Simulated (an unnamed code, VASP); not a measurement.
BiTe in VASP and in the unnamed code

```
Bi Te
1.0
     0.00000    3.23500    3.23500
     3.23500    0.00000    3.23500
     3.23500    3.23500    0.00000
Bi Te
1 1
Direct
  0.03091 0.96909 0.96909
  0.50000 0.50000 0.50000
```

Change from the starting cell: all Bi atoms moved -0.200 Å, as atom 1 along Cartesian [1 0 0].

Alike in both runs: task single point; functional r2SCAN; k mesh 14 × 14 × 14; occupations gaussian, width 0.15 eV; no spin polarisation.

```csv
,VASP,unnamed code
version,VASP 6.6.1,unnamed code
potentials or method,"VASP PAW PBE potentials, release 64 (Bi_d, Te)","scalar-relativistic, plane waves, PAW"
plane-wave cutoff (eV),520,500
valence electrons in the cell,21,31
```

The unnamed code gave:

* gap on the k mesh at the Fermi level (eV): none
* pressure (GPa): 0.7
* traceless stress, the component that is largest in VASP (GPa): 0.51
* rms of the force components (eV/Å): 0.304

**Question.** Which values does VASP return?

**Answer.** gap on the k mesh at the Fermi level (eV): none; pressure (GPa): 0.7; traceless stress, the component that is largest in VASP (GPa): 0.52; rms of the force components (eV/Å): 0.307.

VASP's potentials were made for PBE, not for r2SCAN. Atom by atom the forces differ by 0.003 eV/Å (rms over components). A gap of «none» marks a metal or a gap that the smearing closes. With one functional, cell and mesh, what is left measures potentials, basis and numerics. VASP's potentials hold 21 valence electrons a cell and the unnamed code's 31, so a difference there can come from the potentials and not from the codes.

Spin-orbit coupling is off throughout.

Run times:

|  | VASP | unnamed code |
| --- | --- | --- |
| wall time | not given | 76 s |
| run on | 1 core | 1 thread |
| processor | AMD EPYC 9R45 (Zen 5) | Arm Neoverse V1 |
| launch command | `mpirun -np 1 vasp_std > vasp.out` | `dft run input.yaml --threads 1 --pin off --max-ram 2560MiB --backend cpu --events-out ev --progress --plain --runs-dir out` |

Each run was timed once on a shared host, so it is rough. A run may also have computed things that aren't shown. The unnamed code was a development build.
